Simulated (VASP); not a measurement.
# BiSe3 (Fm-3m) in VASP: a series of runs

Aim: see how the results for BiSe3 move with the level of theory and the settings. Levels: PBE+D3(BJ), PBE. Tasks: single point.

Program: VASP 6.6.1. These are calculated values, not measurements. Logs are shortened: lines on timing, memory, paths and dates and some standing lists are left out, and cuts for length are marked.

### Step 1. The cell of the first run

It takes space group Fm-3m (No. 225, cubic). Conventional cell: a = 7.197 Å, b = 7.197 Å, c = 7.197 Å, α = 90.00°, β = 90.00°, γ = 90.00°. Bi (site symmetry m-3m) has 14 Se at 3.12 to 3.60 Å within 4.1 Å. Se (site symmetry -43m) has 4 Bi at 3.12 Å and 10 Se at 3.12 to 3.60 Å within 4.1 Å. Within 4.1 Å of Se (site symmetry m-3m) lie 8 Se at 3.12 Å and 6 Bi at 3.60 Å.

### Step 2. Single point, PBE+D3(BJ)

The input, INCAR:

```
ALGO     = Normal         # electronic algorithm
EDIFF    = 1E-6           # SCF threshold, eV
ENCUT    = 500            # plane-wave cutoff, eV
GGA      = PE             # functional
GGA_COMPAT= F            
ISIF     = 2              # what is computed and relaxed
ISMEAR   = 0              # smearing method
IVDW     = 12             # dispersion correction
LASPH    = T              # aspherical terms in the spheres
LCHARG   = T              # write CHGCAR
LELF     = T              # ELF
LREAL    = F              # projectors in reciprocal space
LVHAR    = T            
LWAVE    = F              # write WAVECAR
NBANDS   = 24             # bands
NELM     = 120            # most SCF steps
PREC     = Accurate       # precision mode
SIGMA    = 0.1            # smearing width, eV
```

The input, KPOINTS:

```
k-points
0
Gamma
  12 12 12
```

The input, POSCAR:

```
BiSe3
1.0
    0.0000000000      3.5986531157      3.5986531157
    3.5986531157      0.0000000000      3.5986531157
    3.5986531157      3.5986531157      0.0000000000
Bi Se
1 3
Direct
    0.5000000000      0.5000000000      0.5000000000
    0.2500000000      0.2500000000      0.2500000000
    0.7500000000      0.7500000000      0.7500000000
    0.0000000000      0.0000000000      0.0000000000
```

Potentials or basis: VASP PAW PBE potentials, release 64 (Bi_d, Se).

Command:

```bash
cat potpaw_PBE.64/Bi_d/POTCAR potpaw_PBE.64/Se/POTCAR > POTCAR
mpirun -np 1 vasp_std > vasp.out
```

OUTCAR:

```text
EDIFF = 1E-6
   ENCUT = 500
   GGA = PE
   ISIF = 2
   ISMEAR = 0
   IVDW = 12
   LASPH = T
   LREAL = F
   NELM = 120
   PREC = Accurate
 IVDW          = 12

 ion  position               nearest neighbor table
   1  0.500  0.500  0.500-   2 3.12   2 3.12   2 3.12   3 3.12   3 3.12   3 3.12   2 3.12   3 3.12

   2  0.250  0.250  0.250-   1 3.12   1 3.12   1 3.12   1 3.12
   3  0.750  0.750  0.750-   1 3.12   1 3.12   1 3.12   1 3.12
   4  0.000  0.000  0.000-

  LATTYP: Found a face centered cubic cell.
 ALAT       =     7.1973062314

  Lattice vectors:

 A1 = (   0.0000000000,   3.5986531157,   3.5986531157)
 A2 = (   3.5986531157,   0.0000000000,   3.5986531157)
 A3 = (   3.5986531157,   3.5986531157,   0.0000000000)

Analysis of symmetry for initial positions (statically):
=====================================================================
 Subroutine PRICEL returns:
 Original cell was already a primitive cell.

 Routine SETGRP: Setting up the symmetry group for a
 face centered cubic supercell.

 Subroutine GETGRP returns: Found 48 space group operations
 (whereof 48 operations were pure point group operations)
 out of a pool of 48 trial point group operations.

The static configuration has the point symmetry O_h .

Analysis of symmetry for dynamics (positions and initial velocities):
=====================================================================
 Subroutine PRICEL returns:
 Original cell was already a primitive cell.

 Routine SETGRP: Setting up the symmetry group for a
 face centered cubic supercell.

 Subroutine GETGRP returns: Found 48 space group operations
 (whereof 48 operations were pure point group operations)
 out of a pool of 48 trial point group operations.

The dynamic configuration has the point symmetry O_h .

 Subroutine INISYM returns: Found 48 space group operations
 (whereof 48 operations are pure point group operations),
 and found     1 'primitive' translations

----------------------------------------------------------------------------------------

                                     Primitive cell

  volume of cell :      93.2073

  direct lattice vectors                    reciprocal lattice vectors
     0.000000000  3.598653116  3.598653116    -0.138940871  0.138940871  0.138940871
     3.598653116  0.000000000  3.598653116     0.138940871 -0.138940871  0.138940871
     3.598653116  3.598653116  0.000000000     0.138940871  0.138940871 -0.138940871

  length of vectors
     5.089264042  5.089264042  5.089264042     0.240652649  0.240652649  0.240652649

  position of ions in fractional coordinates (direct lattice)
     0.500000000  0.500000000  0.500000000
     0.250000000  0.250000000  0.250000000
     0.750000000  0.750000000  0.750000000
     0.000000000  0.000000000  0.000000000

  ion indices of the primitive-cell ions
   primitive index   ion index
                 1           1
                 2           2
                 3           3
                 4           4

----------------------------------------------------------------------------------------

 KPOINTS: k-points

Automatic generation of k-mesh.
 Grid dimensions read from file:
 generate k-points for:   12   12   12

 Generating k-lattice:

  Cartesian coordinates                     Fractional coordinates (reciprocal lattice)
    -0.011578406  0.011578406  0.011578406     0.083333333  0.000000000  0.000000000
     0.011578406 -0.011578406  0.011578406     0.000000000  0.083333333  0.000000000
     0.011578406  0.011578406 -0.011578406     0.000000000  0.000000000  0.083333333

  Length of vectors
     0.020054387  0.020054387  0.020054387

  Shift w.r.t. Gamma in fractional coordinates (k-lattice)
     0.000000000  0.000000000  0.000000000

 Subroutine IBZKPT returns following result:
 ===========================================

 Found     72 irreducible k-points:

 Following reciprocal coordinates:
            Coordinates               Weight
  0.000000  0.000000  0.000000      1.000000
  0.083333  0.000000  0.000000      8.000000
  0.166667  0.000000  0.000000      8.000000
  0.250000  0.000000  0.000000      8.000000
  0.333333  0.000000  0.000000      8.000000
  0.416667  0.000000  0.000000      8.000000
[... 16 lines left out ...]
  0.500000  0.166667  0.000000     24.000000
 -0.416667  0.166667  0.000000     24.000000
 [... further k-points ...]
   k-points           NKPTS =     72   k-points in BZ     NKDIM =     72   number of bands    NBANDS=     24
   number of dos      NEDOS =    301   number of ions     NIONS =      4
   total plane-waves  NPLWV =  64000
   dimension x,y,z NGX =    40 NGY =   40 NGZ =   40
   dimension x,y,z NGXF=    80 NGYF=   80 NGZF=   80
   ions per type =               1   3
   NGX,Y,Z   is equivalent  to a cutoff of  13.07, 13.07, 13.07 a.u.
   NGXF,Y,Z  is equivalent  to a cutoff of  26.13, 26.13, 26.13 a.u.
 SYSTEM =  unknown system
   PREC   = accura    normal or accurate (medium, high low for compatibility)
   ISTART =      0    job   : 0-new  1-cont  2-samecut
   ICHARG =      2    charge: 1-file 2-atom 10-const
   ISPIN  =      1    spin polarized calculation?
   LNONCOLLINEAR =      F non collinear calculations
   LSORBIT =      F    spin-orbit coupling
   LASPH  =      T    aspherical Exc in radial PAW
   ENCUT  =  500.0 eV  36.75 Ry    6.06 a.u.   9.28  9.28  9.28*2*pi/ulx,y,z
   NELM   =    120;   NELMIN=  2; NELMDL= -5     # of ELM steps
   EDIFF  = 0.1E-05   stopping-criterion for ELM
   LREAL  =      F    real-space projection
   EDIFFG = 0.1E-04   stopping-criterion for IOM
   NSW    =      0    number of steps for IOM
   IBRION =     -1    ionic relax: 0-MD 1-quasi-New 2-CG
   NFREE  =      0    steps in history (QN), initial steepest desc. (CG)
   ISIF   =      2    stress and relaxation
   ISYM   =      2    0-nonsym 1-usesym 2-fastsym
   POTIM  = 0.5000    time-step for ionic-motion
   TEBEG  =    0.0;   TEEND  =   0.0 temperature during run
   PSTRESS=    0.0 pullay stress
   NELECT =      33.0000    total number of electrons
   NUPDOWN=      -1.0000    fix difference up-down
   EMIN   =  10.00;   EMAX   =-10.00  energy-range for DOS
   EFERMI =   0.00;   METHOD = LEGACY
   ISMEAR =     0;   SIGMA  =   0.10  broadening in eV -4-tet -1-fermi 0-gaus
   EFERMI_NEDOS =   21; number of points for ismear=-14 and -15
   IALGO  =     38    algorithm
   IMIX   =      4    mixing-type and parameters
     AMIX     =   0.40;   BMIX     =  1.00
     AMIX_MAG =   1.60;   BMIX_MAG =  1.00
  volume/ion in A,a.u.               =      23.30       157.25
  Fermi-wavevector in a.u.,A,eV,Ry     =   1.158145  2.188576 18.249483  1.341299
  Thomas-Fermi vector in A             =   2.294750
   LORBIT       =      0    0 simple, 1 ext, 2 COOP (PROOUT), +10 PAW based schemes
   GGA     = PE    functional components
   LHFCALC =     F    Hartree Fock is set to
   AEXX    =    0.0000 exact exchange contribution
   IVDW    =    12    specifies the selected vdW correction
   LEPSILON=     F    determine dielectric tensor
   LRPA    =     F    only Hartree local field effects (RPA)
 non-spin polarized calculation
 Gauss-broadening in eV      SIGMA  =   0.10
  energy-cutoff  :      500.00
  volume of cell :       93.21
 maximum number of plane-waves:      2421
 NGX is ok and might be reduce to    40

 number of electron      33.0000002 magnetization

 Free energy of the ion-electron system (eV)
  ---------------------------------------------------
  ext. energy  EPLUGINS =         0.00000000
  ---------------------------------------------------
  free energy    TOTEN  =       -13.40865689 eV

  energy without entropy =      -13.38675610  energy(sigma->0) =      -13.39770650

 E-fermi :   5.9839     XC(G=0): -10.4126

 val. band max:        5.9797011872   @ k =  -0.4167   0.2500   0.0833
 cond. band min:       5.9849973441   @ k =   0.3333   0.1667   0.0000
 fundamental gap:      0.0052961569
 Fermi energy:         5.9838906162

 k-point     1 :       0.0000    0.0000    0.0000
  band No.  band energies     occupation
      1     -17.2308      2.00000
      2     -17.2308      2.00000
      3     -17.2308      2.00000
      4     -17.2285      2.00000
      5     -17.2285      2.00000
      6      -9.1492      2.00000
[... 16 lines left out ...]
     23      10.2714      0.00000
     24      16.3877      0.00000

 k-point     2 :       0.0833    0.0000    0.0000
  band No.  band energies     occupation
      1     -17.2310      2.00000
      2     -17.2307      2.00000
      3     -17.2307      2.00000
      4     -17.2285      2.00000
      5     -17.2285      2.00000
      6      -9.0997      2.00000
[... 16 lines left out ...]
     23      10.4892      0.00000
     24      16.6524      0.00000

 k-point     3 :       0.1667    0.0000    0.0000
  band No.  band energies     occupation
      1     -17.2314      2.00000
      2     -17.2303      2.00000
      3     -17.2303      2.00000
      4     -17.2284      2.00000
      5     -17.2284      2.00000
      6      -8.9526      2.00000
[... 16 lines left out ...]
     23      11.0506      0.00000
     24      17.2084      0.00000
[... 514 lines left out ...]
 k-point    23 :       0.5000    0.1667    0.0000
  band No.  band energies     occupation
      1     -17.2330      2.00000
      2     -17.2304      2.00000
      3     -17.2294      2.00000
      4     -17.2280      2.00000
      5     -17.2268      2.00000
      6      -7.7209      2.00000
[... 16 lines left out ...]
     23      14.1718      0.00000
     24      14.9656      0.00000

 k-point    24 :      -0.4167    0.1667    0.0000
  band No.  band energies     occupation
      1     -17.2327      2.00000
      2     -17.2306      2.00000
      3     -17.2295      2.00000
      4     -17.2278      2.00000
      5     -17.2271      2.00000
      6      -7.6130      2.00000
[... 16 lines left out ...]
     23      14.6175      0.00000
     24      14.6411      0.00000

 [... further k-points ...]

------------------------ aborting loop because EDIFF is reached ----------------------------------------

 Edisp (eV)   -1.77720

 E8    (eV) :    -0.7768

  FORCE on cell =-STRESS in cart. coord.  units (eV):
  Direction    XX          YY          ZZ          XY          YZ          ZX
  --------------------------------------------------------------------------------------
  -------------------------------------------------------------------------------------
  Total      -1.72926    -1.72926    -1.72926     0.00000    -0.00000     0.00000
  in kB     -29.72493   -29.72493   -29.72493     0.00000    -0.00000     0.00000
  external pressure =      -29.72 kB  Pullay stress =        0.00 kB

 VOLUME and BASIS-vectors are now :
 -----------------------------------------------------------------------------
  energy-cutoff  :      500.00
  volume of cell :       93.21
      direct lattice vectors                 reciprocal lattice vectors
     0.000000000  3.598653116  3.598653116    -0.138940871  0.138940871  0.138940871
     3.598653116  0.000000000  3.598653116     0.138940871 -0.138940871  0.138940871
     3.598653116  3.598653116  0.000000000     0.138940871  0.138940871 -0.138940871

 POSITION                                       TOTAL-FORCE (eV/Angst)
 -----------------------------------------------------------------------------------
      3.59865      3.59865      3.59865         0.000000      0.000000      0.000000
      1.79933      1.79933      1.79933         0.000000      0.000000      0.000000
      5.39798      5.39798      5.39798        -0.000000     -0.000000     -0.000000
      0.00000      0.00000      0.00000         0.000000      0.000000      0.000000
 -----------------------------------------------------------------------------------
    total drift:                               -0.000000     -0.000000      0.000000

  FREE ENERGIE OF THE ION-ELECTRON SYSTEM (eV)
  ---------------------------------------------------
  free  energy   TOTEN  =       -15.1858603208 eV

  energy  without entropy=      -15.1639595396  energy(sigma->0) =      -15.17490993
```

It took 3.7 min on 1 thread of Intel Xeon 8481C, shared host; peak memory 0.34 GiB.

Results:

| Quantity | Value |
| --- | --- |
| Free energy | -15.1859 eV |
| Pressure | -3.0 GPa |
| Band gap on the k mesh | zero (an odd number of electrons rules out a gap without spin polarisation) |
| Dispersion energy per atom | -0.444 eV |

Levels at points of the mesh, in eV from the Fermi level:
| k point | band 13 | band 14 | band 15 | band 16 | band 17 | band 18 | band 19 | band 20 |
| --- | --- | --- | --- | --- | --- | --- | --- | --- |
| (0.00, 0.00, 0.00) | -3.17 | -3.17 | -3.17 | -2.35 | -2.35 | -2.35 | 3.67 | 3.67 |
| (0.50, 0.00, 0.00) | -3.82 | -2.58 | -2.50 | 0.29 | 0.29 | 0.86 | 1.86 | 1.86 |
| (0.50, 0.50, 0.00) | -1.70 | -0.74 | -0.74 | -0.27 | 0.01 | 0.01 | 1.86 | 3.25 |

Caveat: spin-orbit coupling is left out, which moves the levels of the heavy elements; an odd number of electrons without spin polarisation forces a metal; a magnetic or distorted state may lie lower.

### Step 3. Single point, PBE

The input, INCAR:

```
  PREC = Accurate
  ENCUT = 500
  EDIFF = 1E-6
  ISMEAR = 0
  SIGMA = 0.2
  LREAL = False
  LASPH = True
  NELM = 120
  ALGO = Normal
  ISIF = 2
  LWAVE = False
  LCHARG = True
  GGA = PE
  LELF = True
  LVHAR = True
  NBANDS = 43
  GGA_COMPAT = False
```

The input, KPOINTS:

```
Automatic mesh
0
Gamma
  6 6 6
```

The input, POSCAR:

```
BiSe3
1.0
   -3.5986531157      0.0000000000     -3.5986531157
   -3.5986531157     -3.5986531157      0.0000000000
   -7.1973062313      3.5986531157      3.5986531157
Bi Se
2 6
Direct
    0.2500000000      0.2500000000      0.2500000000
    0.7500000000      0.7500000000      0.7500000000
    0.6250000000      0.6250000000      0.1250000000
    0.1250000000      0.1250000000      0.6250000000
    0.8750000000      0.8750000000      0.3750000000
    0.3750000000      0.3750000000      0.8750000000
    0.5000000000      0.5000000000      0.5000000000
    1.0000000000      1.0000000000      1.0000000000
```

Potentials or basis: VASP PAW PBE potentials, release 64 (Bi_d, Se).

Command:

```bash
cat potpaw_PBE.64/Bi_d/POTCAR potpaw_PBE.64/Se/POTCAR > POTCAR
mpirun -np 1 vasp_std > vasp.out
```

OUTCAR:

```text
PREC = Accurate
   ENCUT = 500
   EDIFF = 1E-6
   ISMEAR = 0
   LREAL = False
   LASPH = True
   NELM = 120
   ISIF = 2
   GGA = PE

 ion  position               nearest neighbor table
   1  0.250  0.250  0.250-   4 3.12   6 3.12   5 3.12   5 3.12   3 3.12   3 3.12   5 3.12   3 3.12

   2  0.750  0.750  0.750-   3 3.12   5 3.12   6 3.12   6 3.12   4 3.12   4 3.12   4 3.12   6 3.12

   3  0.625  0.625  0.125-   2 3.12   1 3.12   1 3.12   1 3.12
   4  0.125  0.125  0.625-   1 3.12   2 3.12   2 3.12   2 3.12
   5  0.875  0.875  0.375-   2 3.12   1 3.12   1 3.12   1 3.12
   6  0.375  0.375  0.875-   1 3.12   2 3.12   2 3.12   2 3.12
   7  0.500  0.500  0.500-
   8  0.000  0.000  0.000-

  LATTYP: Found a trigonal (rhomboedric) cell.
 ALAT       =     8.8148638947
 COS(alpha) =     0.8333333333

  Lattice vectors:

 A1 = (  -3.5986531156,   3.5986531157,   7.1973062314)
 A2 = (  -3.5986531156,   7.1973062314,   3.5986531157)
[... 203 lines left out ...]
 val. band max:        5.9585555640   @ k =   0.0000   0.0000   0.1667
 cond. band min:       5.9775014095   @ k =  -0.1667   0.0000   0.1667
 fundamental gap:      0.0189458455
 Fermi energy:         5.9725234851

 k-point     1 :       0.0000    0.0000    0.0000
  band No.  band energies     occupation
      1     -17.2439      2.00000
      2     -17.2413      2.00000
      3     -17.2401      2.00000
      4     -17.2401      2.00000
      5     -17.2391      2.00000
      6     -17.2391      2.00000
[... 1093 lines left out ...]
     42       8.7665      0.00000
     43      11.8523      0.00000

 [... further k-points ...]

------------------------ aborting loop because EDIFF is reached ----------------------------------------

  FORCE on cell =-STRESS in cart. coord.  units (eV):
  Direction    XX          YY          ZZ          XY          YZ          ZX
  --------------------------------------------------------------------------------------
  -------------------------------------------------------------------------------------
  Total        0.1838883      0.1838883      0.1838883     -0.0731407      0.0731407     -0.0731407
  in kB        1.5804644      1.5804644      1.5804644     -0.6286223      0.6286223     -0.6286223
  external PRESSURE =       1.5804644 kB  Pullay stress =       0.0000000 kB

 VOLUME and BASIS-vectors are now :
 -----------------------------------------------------------------------------
  energy-cutoff  :      500.00
  volume of cell :      186.41
      direct lattice vectors                 reciprocal lattice vectors
    -3.598653116  0.000000000 -3.598653116    -0.069470436  0.069470436 -0.208411307
    -3.598653116 -3.598653116  0.000000000    -0.069470436 -0.208411307  0.069470436
    -7.197306231  3.598653116  3.598653116    -0.069470436  0.069470436  0.069470436

 POSITION                                       TOTAL-FORCE (eV/Angst)
 -----------------------------------------------------------------------------------
     -3.59865      0.00000      0.00000         0.000000      0.000000      0.000000
    -10.79596      0.00000      0.00000         0.000000     -0.000000     -0.000000
     -5.39798     -1.79933     -1.79933        -0.024339      0.024339      0.024339
     -5.39798      1.79933      1.79933        -0.024339      0.024339      0.024339
     -8.99663     -1.79933     -1.79933         0.024339     -0.024339     -0.024339
     -8.99663      1.79933      1.79933         0.024339     -0.024339     -0.024339
     -7.19731      0.00000      0.00000         0.000000      0.000000      0.000000
      0.00000      0.00000      0.00000         0.000000      0.000000      0.000000
 -----------------------------------------------------------------------------------
    total drift:                               -0.000000     -0.000000     -0.000000

  FREE ENERGIE OF THE ION-ELECTRON SYSTEM (eV)
  ---------------------------------------------------
  free  energy   TOTEN  =       -26.8445586123 eV

  energy  without entropy=      -26.6723651373  energy(sigma->0) =      -26.75846187
```

stdout:

```text
POSCAR found type information on POSCAR BiSe
 POSCAR found :  2 types and       8 ions
 scaLAPACK will be used
 LDA part: xc-table for (Slater+PW92), standard interpolation
 POSCAR, INCAR and KPOINTS ok, starting setup
 FFT: planning ... GRIDC
 FFT: planning ... GRID_SOFT
 FFT: planning ... GRID
 WAVECAR not read
 entering main loop
```

Wall time 4.6 min (1 thread of Intel Xeon 8481C, shared host); peak memory 0.42 GiB.

Results:

- Free energy: -26.8446 eV
- Pressure: 0.2 GPa
- Band gap on the k mesh: zero (bands 33 and 34 overlap by 1.77 eV)

Caveat: spin-orbit coupling is left out, which moves the levels of the heavy elements.
